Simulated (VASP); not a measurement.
Wanted: the native input for a VASP 6.6.1 run.

```
Task                   : single point
Functional             : PBEsol
Potentials or basis    : VASP PAW PBE potentials, release 64 (Al)
Cutoff                 : 500 eV
k mesh                 : 18 × 18 × 12
Occupations            : fermi-dirac, width 0.1 eV
Spin                   : no spin polarisation
Dipole correction      : no
Further INCAR settings : ALGO = Normal; EDIFF = 1e-06; NBANDS = 10
```

The structure of Al lies in POSCAR:

```
Al
1.0
   -3.2389653677      2.8385053507      1.3433249853
    2.8385053507     -3.2389653677      1.3433249853
    2.3476327789      2.3476327789     -2.0767682399
Al
2
Direct
    0.9896550344      0.0103449656      0.0000000000
    0.7603449656      0.2396550344      0.5000000000
```

These files were run (other wordings do the same):

INCAR

```
SYSTEM = Al
PREC = Accurate
ENCUT = 500
EDIFF = 1E-6
ISMEAR = -1
SIGMA = 0.1
LREAL = .FALSE.
LASPH = .TRUE.
NELM = 120
ALGO = Normal
ISIF = 2
LWAVE = .FALSE.
LCHARG = .TRUE.
GGA = PS
LELF = .TRUE.
LVHAR = .TRUE.
NBANDS = 10
GGA_COMPAT = .FALSE.
```

KPOINTS

```
regular mesh
0
G
  18 18 12
  0 0 0
```

Potentials or basis: VASP PAW PBE potentials, release 64 (Al).

Command:

```bash
$ cat potpaw_PBE.64/Al/POTCAR > POTCAR
$ mpirun -np 1 vasp_std > vasp.out
```

Results of the run:

```yaml
Pressure: 3.4 GPa
Largest_force: 0.027 eV/Å
Band_gap_on_the_k_mesh: zero (bands 3 and 4 overlap by 9.56 eV)
```

Caveat: the cell stands under pressure; the PAW data sets were made with another functional, which shifts forces and pressure a little.

Run time: 120 s on 1 thread of Intel(R) Xeon(R) Platinum 8559C (Emerald Rapids), on a shared host, peak memory 0.39 GiB.
